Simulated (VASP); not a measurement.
Set up this calculation in VASP 6.6.1, as the native input.

```yaml
Task: single point
Functional: PBE
Potentials_or_basis: VASP PAW PBE potentials, release 64 (Hg, F)
Cutoff: 520 eV
k_mesh: 1 × 1 × 1
Occupations: gaussian, width 0.01 eV
Spin: non-collinear spin, zero start, spin-orbit coupling
Starting_moments: "[[0.0, 0.0, 0.0], [0.0, 0.0, 0.0], [0.0, 0.0, 0.0], [0.0, 0.0, 0.0]] μB"
Dipole_correction: no
Further_INCAR_settings: ALGO = Normal; EDIFF = 1e-07; NBANDS = 52
```

The structure of Hg2F2 lies in POSCAR:

```
HgF
1.0
   11.7700000000      0.0000000000      0.0000000000
    0.0000000000      9.0000000000      0.0000000000
    0.0000000000      0.0000000000     12.5600000000
Hg F
2 2
Direct
    0.4999396800      0.5000000000      0.6417953800
    0.4999396800      0.5000000000      0.3582802500
    0.6175514000      0.5000000000      0.5000374200
    0.3823279500      0.5000000000      0.5000374200
```

One way to write it, as run:

INCAR

```
SYSTEM = HgF
PREC = Accurate
ENCUT = 520
EDIFF = 1E-7
ISMEAR = 0
SIGMA = 0.01
LREAL = .False.
LASPH = .True.
NELM = 150
ALGO = Normal
ISIF = 2
LWAVE = .False.
LCHARG = .False.
LNONCOLLINEAR = .True.
MAGMOM = 0 0 0 0 0 0 0 0 0 0 0 0
LORBIT = 11
LSORBIT = .True.
GGA_COMPAT = .False.
LORBMOM = .True.
GGA = PE
NBANDS = 52
```

KPOINTS

```
Automatic mesh
0
Gamma
  1 1 1
  0 0 0
```

Potentials or basis: VASP PAW PBE potentials, release 64 (Hg, F).

The run is started by

```sh
$ cat potpaw_PBE.64/Hg/POTCAR potpaw_PBE.64/F/POTCAR > POTCAR
$ mpirun -np 1 vasp_ncl > vasp.out
```

It gave:

* Largest force: 0.276 eV/Å
* Net moment: 0.00 μB per cell
* Valence electrons inside the program's atomic spheres: Hg 10.31; F 6.00

It took 13 min on 1 thread of Intel(R) Xeon(R) Platinum 8488C (Sapphire Rapids) (shared host), peak memory 3.1 GiB.
